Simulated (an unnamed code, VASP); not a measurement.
# NiO: VASP beside the unnamed code

INCAR

```
PREC = Accurate ; ENCUT = 520
EDIFF = 1E-6 ; ISMEAR = 0
SIGMA = 0.05 ; LREAL = False
LASPH = True ; NELM = 150
ALGO = Fast ; ISIF = 2
LWAVE = False ; LCHARG = False
ISPIN = 2 ; MAGMOM = 1.54 0
LORBIT = 11 ; LMAXMIX = 4
GGA = PE ; NBANDS = 19
```

The input KPOINTS:

```
Automatic mesh
0
Gamma
  14 14 14
```

The input POSCAR:

```
NiO
1.0
    0.0000000000      2.1115830002      2.1115830002
    2.1115830002      0.0000000000      2.1115830002
    2.1115830002      2.1115830002      0.0000000000
Ni O
1 1
Direct
    0.0000000000      0.0000000000      0.0000000000
    0.5000000000      0.5000000000      0.5000000000
```

Input for the unnamed code:

```yaml
crystal:
  lattice:
    - [0.0, 2.1115830002, 2.1115830002]
    - [2.1115830002, 0.0, 2.1115830002]
    - [2.1115830002, 2.1115830002, 0.0]
  atoms:
    - { symbol: Ni, position: [0.0, 0.0, 0.0], spin: 1.54 }
    - { symbol: O, position: [0.5, 0.5, 0.5] }
basis:
  ecutwfc: 420
  ecutrho_ratio: 4
kpoints:
  mp_grid: { grid: [14, 14, 14] }
hamiltonian:
  xc: pbe
scf:
  occupations: { method: gaussian, width: 0.05 }
output:
  forces: true
  stress: true
  eigenvalues: true
  populations: true
magnetization:
  spin_polarized: true
```

Alike in both runs: task single point; functional PBE; k mesh 14 × 14 × 14; occupations gaussian, width 0.05 eV; collinear spin.

|  | VASP | unnamed code |
| --- | --- | --- |
| version | VASP 6.6.1 | unnamed code |
| potentials or method | VASP PAW PBE potentials, release 64 (Ni, O) | scalar-relativistic, plane waves, PAW |
| plane-wave cutoff (eV) | 520 | 420 |
| valence electrons in the cell | 16 | 24 |

VASP gave:

| Property | Result |
| --- | --- |
| gap on the k mesh at the Fermi level (eV) | none |
| pressure (GPa) | -1.3 |
| net moment per atom (μB) | 0.89 |
| size of the moment on the site where the two differ most (μB) | 0.27 |

Problem. Estimate the unnamed code's values.

Solution. gap on the k mesh at the Fermi level (eV): none; pressure (GPa): -0.7; net moment per atom (μB): 0.91; size of the moment on the site where the two differ most (μB): 0.30.

Site moments also hang on the region over which each program counts them. A gap of «none» marks a metal or a gap that the smearing closes. The functional is the same, so the differences come from potentials, cutoffs and numerics. VASP's potentials hold 16 valence electrons a cell and the unnamed code's 24, so a difference there can come from the potentials and not from the codes.

Run times:

|  | VASP | unnamed code |
| --- | --- | --- |
| wall time | not given | 9.8 s |
| run on | 1 core | 2 threads |
| processor | virtual AMD Turin | Intel Xeon at 2.5 GHz (Skylake/Cascade Lake) |
| launch command | `mpirun -np 1 vasp_std > vasp.out` | `dft run input.yaml --threads 2 --pin off --max-ram 5120MiB --backend cpu --events-out ev --progress --plain --runs-dir out` |

Each run was timed once on a host shared with other jobs, which can slow it. A run may also have computed things that aren't shown. The unnamed code was a development build.
